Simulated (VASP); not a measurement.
Wanted: the native input for a VASP 6.6.1 run.

- Task: single point
- Functional: PBE
- Potentials or basis: VASP PAW PBE potentials, release 64 (Al, Pt)
- Cutoff: 520 eV
- k mesh: 6 × 6 × 1
- Occupations: gaussian, width 0.1 eV
- Spin: no spin polarisation
- Dipole correction: yes
- Further INCAR settings: ALGO = Normal; EDIFF = 1e-06; NBANDS = 35

The structure of Al12Pt lies in POSCAR:

```
Al12Pt
1.0
    5.7135165837      0.0000000000      0.0000000000
   -2.8567582918      4.9480505064      0.0000000000
    0.0000000000      0.0000000000     20.1013782055
Al Pt
12 1
Direct
    0.3333333333      0.1666666667      0.1989913308
    0.3333333333      0.6666666667      0.1989913308
    0.8333333333      0.1666666667      0.1989913308
    0.8333333333      0.6666666667      0.1989913308
    0.1666666667      0.3333333333      0.3134471548
    0.1666666667      0.8333333333      0.3134471548
    0.6666666667      0.3333333333      0.3134471548
    0.6666666667      0.8333333333      0.3134471548
    0.0000000000      0.0000000000      0.4278999240
    0.0000000000      0.5000000000      0.4278999240
    0.5000000000      0.0000000000      0.4278999240
    0.5000000000      0.5000000000      0.4278999240
    0.0833333333      0.3333333333      0.5183061044
```

These files were run (other wordings do the same):

INCAR

```
SYSTEM = Al12Pt
ALGO = Normal
DIPOL = 0.5 0.5 0.329
EDIFF = 1E-6
ENCUT = 520
GGA = PE
IDIPOL = 3
ISIF = 2
ISMEAR = 0
LASPH = .True.
LCHARG = .False.
LDIPOL = .True.
LREAL = .False.
LWAVE = .False.
NBANDS = 35
NELM = 100
PREC = Accurate
SIGMA = 0.1
```

KPOINTS

```
k-points
0
Gamma
  6 6 1
  0 0 0
```

Potentials or basis: VASP PAW PBE potentials, release 64 (Al, Pt).

The run is started by

```sh
$ cat potpaw_PBE.64/Al/POTCAR potpaw_PBE.64/Pt/POTCAR > POTCAR
$ mpirun -np 1 vasp_std > vasp.out
```

Results of the run:

```json
{
  "Largest force": "2.010 eV/Å",
  "Band gap on the k mesh": "zero (bands 23 and 24 overlap by 0.78 eV)"
}
```

Caveat: spin-orbit coupling is left out, which moves the levels of the heavy elements.

Run time: 12 min on 1 thread of Intel(R) Xeon(R) Platinum 8259CL CPU @ 2.50GHz (Skylake/Cascade Lake) (shared host), peak memory 0.75 GiB.
